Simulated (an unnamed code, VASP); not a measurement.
TiSe2 in VASP and in the unnamed code

INCAR

```
PREC = Accurate ; ENCUT = 500
EDIFF = 1E-6 ; ISMEAR = -1
SIGMA = 0.05 ; LREAL = F
LASPH = T ; NELM = 120
ALGO = Normal ; ISIF = 2
LWAVE = F ; LCHARG = F
GGA = LIBXC ; LIBXC1 = GGA_X_B88
LIBXC2 = GGA_C_PBE ; NBANDS = 19
GGA_COMPAT = F
```

The input KPOINTS:

```
Automatic mesh
0
Gamma
  9 9 5
```

POSCAR

```
TiSe2
1.0
    3.5122677413      0.0000000000      0.0000000000
   -1.7561338707      3.0417130889      0.0000000000
    0.0000000000      0.0000000000      5.9637034838
Se Ti
2 1
Direct
    0.6666666667      0.3333333333      0.7448000000
    0.3333333333      0.6666666667      0.2552000000
    0.0000000000      0.0000000000      0.0000000000
```

The input input.yaml:

```yaml
crystal:
  lattice:
    - [3.5122677413, 0.0, 0.0]
    - [-1.7561338707, 3.0417130889, 0.0]
    - [0.0, 0.0, 5.9637034838]
  atoms:
    - { symbol: Se, position: [0.6666666667, 0.3333333333, 0.7448] }
    - { symbol: Se, position: [0.3333333333, 0.6666666667, 0.2552] }
    - { symbol: Ti, position: [0.0, 0.0, 0.0] }
hamiltonian:
  xc: { exchange: b88, correlation: pbe }
  pseudopotentials: { kind: paw }
kpoints:
  mp_grid: { grid: [9, 9, 5] }
scf:
  occupations: { method: fermi_dirac, width: 0.05 }
output:
  forces: true
  stress: true
  eigenvalues: true
  write_density: true
  write_potential: true
  elf: true
  volumetric_format: npy
```

Alike in both runs: task single point; functional b88 exchange, pbe correlation; k mesh 9 × 9 × 5; occupations fermi-dirac, width 0.05 eV; no spin polarisation.

|  | VASP | unnamed code |
| --- | --- | --- |
| version | VASP 6.6.1 | unnamed code |
| potentials or method | VASP PAW PBE potentials, release 64 (Se, Ti_sv) | unnamed-code PAW |
| plane-wave cutoff (eV) | 500 | 420 |
| valence electrons in the cell | 24 | 44 |

```tsv
	VASP	unnamed code	unnamed code less VASP
gap on the k mesh at the Fermi level (eV)	none	none	-
pressure (GPa)	3.2	3.1	-0.09
traceless stress, the component that is largest in VASP (GPa)	0.75	0.73	-0.015
rms of the force components (eV/Å)	0.132	0.123	-0.0088
```

VASP's potentials were made for PBE, not for b88 exchange, pbe correlation. Atom by atom the forces differ by 0.009 eV/Å (rms over components). A gap of «none» marks a metal or a gap that the smearing closes. VASP's potentials hold 24 valence electrons a cell and the unnamed code's 44, so a difference there can come from the potentials and not from the codes.

Time and hardware:

- unnamed code: 3 s of wall time on 2 threads of an Arm Neoverse V1, started by `dft run input.yaml --threads 2 --pin off --max-ram 5120MiB --backend cpu --events-out ev --progress --plain --runs-dir out`.

Each time is that of a single run on a host shared with other jobs, which can slow it. A run may also have computed things that aren't shown. The unnamed code was a development build.
